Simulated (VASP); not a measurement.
A run of VASP 6.6.1:

File INCAR:

```
SYSTEM = BaO
PREC = Accurate
ENCUT = 600
EDIFF = 1E-6
ISMEAR = 0
SIGMA = 0.01
LREAL = .False.
LASPH = .True.
NELM = 120
ALGO = Normal
ISIF = 2
LWAVE = .False.
LCHARG = .True.
GGA = PS
LELF = .True.
LVHAR = .True.
NBANDS = 15
GGA_COMPAT = .False.
```

KPOINTS

```
Automatic mesh
0
Gamma
  8 8 8
  0 0 0
```

Contents of POSCAR:

```
BaO
1.0
    0.0000000000      2.7451861549      2.7451861549
    2.7451861549      0.0000000000      2.7451861549
    2.7451861549      2.7451861549      0.0000000000
Ba O
1 1
Direct
    0.0000000000      0.0000000000      0.0000000000
    0.5000000000      0.5000000000      0.5000000000
```

Potentials or basis: VASP PAW PBE potentials, release 64 (Ba_sv, O).

Command:

```bash
$ cat potpaw_PBE.64/Ba_sv/POTCAR potpaw_PBE.64/O/POTCAR > POTCAR
$ mpirun -np 1 vasp_std > vasp.out
```

Hardware: 1 thread of Intel Xeon 6975P-C (shared host).

Estimate the wall time of this run.

Wall time 23 s on 1 thread of Intel Xeon 6975P-C (shared host), peak memory 0.19 GiB. Counts: scf iterations 12, k points 29.
